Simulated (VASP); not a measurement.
# Ag3Sb2 in VASP: single point with PBE

Aim: the single point of Ag3Sb2 with PBE.

Program: VASP 6.6.1. These are calculated values, not measurements. Logs are shortened: lines on timing, memory, paths and dates and some standing lists are left out, and cuts for length are marked.

## 1. The cell of the first run

The typed cell holds 5 atoms: a = 5.048 Å, b = 5.041 Å, c = 5.555 Å, α = 88.11°, β = 92.12°, γ = 121.89°.

The cell was generated, and may not be a known phase.

## 2. Single point, PBE

INCAR

```
SYSTEM = Ag3Sb2
  PREC = Accurate
  ENCUT = 520
  EDIFF = 1E-6
  ISMEAR = 0
  SIGMA = 0.1
  LREAL = .FALSE.
  LASPH = .TRUE.
  NELM = 80
  ALGO = Fast
  ISIF = 2
  LWAVE = .FALSE.
  LCHARG = .TRUE.
  GGA = PE
  LELF = .TRUE.
  LVHAR = .TRUE.
  NBANDS = 30
```

KPOINTS

```
regular mesh
0
G
  8 8 6
  0 0 0
```

POSCAR

```
Ag3Sb2
1.0
    5.0449951089     -0.1788346440     -0.0064094368
   -2.5098424851      4.3597555518      0.3283134687
   -0.2104986975     -0.3262838343      5.5417819938
Ag Sb
3 2
Direct
    0.6211256791      0.3771171439     -0.0242616337
    0.0191913169      0.9777607099      0.7490735033
    0.4171944450      0.5784489092      0.5223672487
    0.7430284354      0.2535323117      0.4655864942
    0.2953137836      0.7019916552      0.0324181675
```

Potentials or basis: VASP PAW PBE potentials, release 64 (Ag, Sb).

Run with:

```
> cat potpaw_PBE.64/Ag/POTCAR potpaw_PBE.64/Sb/POTCAR > POTCAR
> mpirun -np 1 vasp_std > vasp.out
```

OUTCAR:

```text
SYSTEM = Ag3Sb2
   PREC = Accurate
   ENCUT = 520
   EDIFF = 1E-6
   ISMEAR = 0
   LREAL = .FALSE.
   LASPH = .TRUE.
   NELM = 80
   ISIF = 2
   GGA = PE

 ion  position               nearest neighbor table
   1  0.621  0.377  0.976-   2 2.88   2 2.88   4 2.89   5 2.90   5 2.90   5 2.91   3 3.03   4 3.07
                             3 3.58
   2  0.019  0.978  0.749-   5 2.84   4 2.85   1 2.88   3 2.88   1 2.88   3 2.88   5 3.55   4 3.55
                             5 3.56   4 3.56
   3  0.417  0.578  0.522-   2 2.88   2 2.88   5 2.89   4 2.90   4 2.90   4 2.91   1 3.03   5 3.07
                             1 3.58
   4  0.743  0.254  0.466-   2 2.85   1 2.89   3 2.90   3 2.90   3 2.91   1 3.07   5 3.47   5 3.49
                             2 3.55   2 3.56
   5  0.295  0.702  0.032-   2 2.84   3 2.89   1 2.90   1 2.90   1 2.91   3 3.07   4 3.47   4 3.49
                             2 3.55   2 3.56

  LATTYP: Found a triclinic cell.
 ALAT       =     5.0481678419
 B/A-ratio  =     0.9706637518
 C/A-ratio  =     1.1004722138
 COS(alpha) =     0.0041838388
 COS(beta)  =     0.0370531211
 COS(gamma) =     0.4867352950

  Lattice vectors:

 A1 = (  -5.0449951089,   0.1788346440,   0.0064094368)
 A2 = (  -2.5351526238,  -4.1809209078,  -0.3219040319)
 A3 = (  -0.2104986975,  -0.3262838343,   5.5417819938)

Analysis of symmetry for initial positions (statically):
=====================================================================
 Subroutine PRICEL returns:
 Original cell was already a primitive cell.

 Routine SETGRP: Setting up the symmetry group for a
 triclinic supercell.

 Subroutine GETGRP returns: Found  1 space group operations
 (whereof  1 operations were pure point group operations)
 out of a pool of  2 trial point group operations.

The static configuration has the point symmetry C_1 .

Analysis of symmetry for dynamics (positions and initial velocities):
=====================================================================
 Subroutine PRICEL returns:
 Original cell was already a primitive cell.

 Routine SETGRP: Setting up the symmetry group for a
 triclinic supercell.

 Subroutine GETGRP returns: Found  1 space group operations
 (whereof  1 operations were pure point group operations)
 out of a pool of  2 trial point group operations.

The dynamic configuration has the point symmetry C_1 .

 Subroutine INISYM returns: Found  1 space group operations
 (whereof  1 operations are pure point group operations),
 and found     1 'primitive' translations

----------------------------------------------------------------------------------------

                                     Primitive cell

  volume of cell :     119.9454

  direct lattice vectors                    reciprocal lattice vectors
     5.044995109 -0.178834644 -0.006409437     0.202324797  0.115384875  0.014478615
    -2.509842485  4.359755552  0.328313469     0.008280047  0.233080243  0.014037588
    -0.210498697 -0.326283834  5.541781994    -0.000256535 -0.013674993  0.179632485

  length of vectors
     5.048167842  5.041286295  5.555368440     0.233363714  0.233649337  0.180152438

  position of ions in fractional coordinates (direct lattice)
     0.621125679  0.377117144  0.975738366
     0.019191317  0.977760710  0.749073503
     0.417194445  0.578448909  0.522367249
     0.743028435  0.253532312  0.465586494
     0.295313784  0.701991655  0.032418167

  ion indices of the primitive-cell ions
   primitive index   ion index
                 1           1
                 2           2
                 3           3
                 4           4
                 5           5

----------------------------------------------------------------------------------------

 KPOINTS: regular mesh

Automatic generation of k-mesh.
 Grid dimensions read from file:
 generate k-points for:    8    8    6

 Generating k-lattice:

  Cartesian coordinates                     Fractional coordinates (reciprocal lattice)
     0.025290600  0.014423109  0.001809827     0.125000000  0.000000000  0.000000000
     0.001035006  0.029135030  0.001754699    -0.000000000  0.125000000  0.000000000
    -0.000042756 -0.002279166  0.029938747    -0.000000000  0.000000000  0.166666667

  Length of vectors
     0.029170464  0.029206167  0.030025406

  Shift w.r.t. Gamma in fractional coordinates (k-lattice)
     0.000000000  0.000000000  0.000000000

 Subroutine IBZKPT returns following result:
 ===========================================

 Found    196 irreducible k-points:

 Following reciprocal coordinates:
            Coordinates               Weight
  0.000000  0.000000  0.000000      1.000000
  0.125000 -0.000000  0.000000      2.000000
  0.250000 -0.000000  0.000000      2.000000
  0.375000 -0.000000  0.000000      2.000000
  0.500000 -0.000000  0.000000      1.000000
 -0.000000  0.125000  0.000000      2.000000
[... 16 lines left out ...]
  0.125000  0.375000  0.000000      2.000000
  0.250000  0.375000  0.000000      2.000000
 [... further k-points ...]
   k-points           NKPTS =    196   k-points in BZ     NKDIM =    196   number of bands    NBANDS=     30
   number of dos      NEDOS =    301   number of ions     NIONS =      5
   total plane-waves  NPLWV =  67200
   dimension x,y,z NGX =    40 NGY =   40 NGZ =   42
   dimension x,y,z NGXF=    80 NGYF=   80 NGZF=   84
   ions per type =               3   2
   NGX,Y,Z   is equivalent  to a cutoff of  13.17, 13.19, 12.57 a.u.
   NGXF,Y,Z  is equivalent  to a cutoff of  26.35, 26.38, 25.14 a.u.
 SYSTEM =  Ag3Sb2
   PREC   = accura    normal or accurate (medium, high low for compatibility)
   ISTART =      0    job   : 0-new  1-cont  2-samecut
   ICHARG =      2    charge: 1-file 2-atom 10-const
   ISPIN  =      1    spin polarized calculation?
   LNONCOLLINEAR =      F non collinear calculations
   LSORBIT =      F    spin-orbit coupling
   LASPH  =      T    aspherical Exc in radial PAW
   ENCUT  =  520.0 eV  38.22 Ry    6.18 a.u.   9.39  9.37 10.33*2*pi/ulx,y,z
   NELM   =     80;   NELMIN=  2; NELMDL= -5     # of ELM steps
   EDIFF  = 0.1E-05   stopping-criterion for ELM
   LREAL  =      F    real-space projection
   EDIFFG = 0.1E-04   stopping-criterion for IOM
   NSW    =      0    number of steps for IOM
   IBRION =     -1    ionic relax: 0-MD 1-quasi-New 2-CG
   NFREE  =      0    steps in history (QN), initial steepest desc. (CG)
   ISIF   =      2    stress and relaxation
   ISYM   =      2    0-nonsym 1-usesym 2-fastsym
   POTIM  = 0.5000    time-step for ionic-motion
   TEBEG  =    0.0;   TEEND  =   0.0 temperature during run
   PSTRESS=    0.0 pullay stress
   NELECT =      43.0000    total number of electrons
   NUPDOWN=      -1.0000    fix difference up-down
   EMIN   =  10.00;   EMAX   =-10.00  energy-range for DOS
   EFERMI =   0.00;   METHOD = LEGACY
   ISMEAR =     0;   SIGMA  =   0.10  broadening in eV -4-tet -1-fermi 0-gaus
   EFERMI_NEDOS =   21; number of points for ismear=-14 and -15
   IALGO  =     68    algorithm
   IMIX   =      4    mixing-type and parameters
     AMIX     =   0.40;   BMIX     =  1.00
     AMIX_MAG =   1.60;   BMIX_MAG =  1.00
  volume/ion in A,a.u.               =      23.99       161.89
  Fermi-wavevector in a.u.,A,eV,Ry     =   1.162973  2.197701 18.401972  1.352507
  Thomas-Fermi vector in A             =   2.299528
   LORBIT       =      0    0 simple, 1 ext, 2 COOP (PROOUT), +10 PAW based schemes
   GGA     = PE    functional components
   LHFCALC =     F    Hartree Fock is set to
   AEXX    =    0.0000 exact exchange contribution
   IVDW    =     0    specifies the selected vdW correction
   LEPSILON=     F    determine dielectric tensor
   LRPA    =     F    only Hartree local field effects (RPA)
 non-spin polarized calculation
 RMM-DIIS sequential band-by-band and
 Gauss-broadening in eV      SIGMA  =   0.10
  energy-cutoff  :      520.00
  volume of cell :      119.95
 maximum number of plane-waves:      3248
 NGX is ok and might be reduce to    40

 number of electron      43.0000001 magnetization

 Free energy of the ion-electron system (eV)
  ---------------------------------------------------
  ext. energy  EPLUGINS =         0.00000000
  ---------------------------------------------------
  free energy    TOTEN  =       -15.98228009 eV

  energy without entropy =      -15.97492549  energy(sigma->0) =      -15.97860279

 E-fermi :   6.8792     XC(G=0): -10.3431

 val. band max:        6.8727974566   @ k =   0.1250  -0.3750   0.1667
 cond. band min:       6.8820661571   @ k =   0.3750  -0.1250   0.1667
 fundamental gap:      0.0092687005
 Fermi energy:         6.8792024682

 k-point     1 :       0.0000    0.0000    0.0000
  band No.  band energies     occupation
      1      -4.0500      2.00000
      2      -1.7909      2.00000
      3       1.0100      2.00000
      4       1.2649      2.00000
      5       1.4247      2.00000
      6       1.5136      2.00000
[... 22 lines left out ...]
     29      12.5287      0.00000
     30      13.2261      0.00000

 k-point     2 :       0.1250   -0.0000    0.0000
  band No.  band energies     occupation
      1      -3.9548      2.00000
      2      -1.8521      2.00000
      3       1.0557      2.00000
      4       1.3279      2.00000
      5       1.4019      2.00000
      6       1.4754      2.00000
[... 22 lines left out ...]
     29      12.6424      0.00000
     30      12.9541      0.00000

 k-point     3 :       0.2500   -0.0000    0.0000
  band No.  band energies     occupation
      1      -3.6829      2.00000
      2      -2.0422      2.00000
      3       1.1689      2.00000
      4       1.3016      2.00000
      5       1.3755      2.00000
      6       1.4772      2.00000
[... 682 lines left out ...]
     29      13.1672      0.00000
     30      14.0606      0.00000

 k-point    24 :       0.2500    0.3750    0.0000
  band No.  band energies     occupation
      1      -2.9425      2.00000
      2      -2.5623      2.00000
      3       1.2501      2.00000
      4       1.2687      2.00000
      5       1.4641      2.00000
      6       1.6349      2.00000
[... 22 lines left out ...]
     29      13.8690      0.00000
     30      14.4387      0.00000

 [... further k-points ...]

------------------------ aborting loop because EDIFF is reached ----------------------------------------

  FORCE on cell =-STRESS in cart. coord.  units (eV):
  Direction    XX          YY          ZZ          XY          YZ          ZX
  --------------------------------------------------------------------------------------
  -------------------------------------------------------------------------------------
  Total       -0.0986102     -0.1000008     -0.0994899     -0.0010465      0.0144565     -0.0133790
  in kB       -1.3171902     -1.3357654     -1.3289419     -0.0139786      0.1931028     -0.1787105
  external PRESSURE =      -1.3272991 kB  Pullay stress =       0.0000000 kB

 VOLUME and BASIS-vectors are now :
 -----------------------------------------------------------------------------
  energy-cutoff  :      520.00
  volume of cell :      119.95
      direct lattice vectors                 reciprocal lattice vectors
     5.044995109 -0.178834644 -0.006409437     0.202324797  0.115384875  0.014478615
    -2.509842485  4.359755552  0.328313469     0.008280047  0.233080243  0.014037588
    -0.210498697 -0.326283834  5.541781994    -0.000256535 -0.013674993  0.179632485

 POSITION                                       TOTAL-FORCE (eV/Angst)
 -----------------------------------------------------------------------------------
      1.98168      1.21469      5.52716         0.001152     -0.000268      0.001934
     -2.51488      4.01496      4.47209        -0.000971      0.000552     -0.001037
      0.54297      2.27685      3.08208        -0.000413     -0.000079     -0.002691
      3.01424      0.82055      2.65865         0.002743     -0.001140      0.001012
     -0.27886      2.99712      0.40823        -0.002510      0.000935      0.000782
 -----------------------------------------------------------------------------------
    total drift:                               -0.000125     -0.000004      0.000082

  FREE ENERGIE OF THE ION-ELECTRON SYSTEM (eV)
  ---------------------------------------------------
  free  energy   TOTEN  =       -15.9822800863 eV

  energy  without entropy=      -15.9749254853  energy(sigma->0) =      -15.97860279
```

Wall time 6.3 min (1 thread of AMD EPYC 9R45 (Zen 5), shared host); peak memory 0.65 GiB.

What came out:

| Property | Result |
| --- | --- |
| Free energy | -15.9823 eV |
| Pressure | -0.1 GPa |
| Largest force | 0.003 eV/Å |
| Band gap on the k mesh | zero (an odd number of electrons rules out a gap without spin polarisation) |

Forces on the atoms (eV/Å):
```
Ag   0.001  0.000  0.002
Ag  -0.001  0.001 -0.001
Ag   0.000  0.000 -0.003
Sb   0.003 -0.001  0.001
Sb  -0.003  0.001  0.001
```

Caveat: spin-orbit coupling is left out, which moves the levels of the heavy elements.
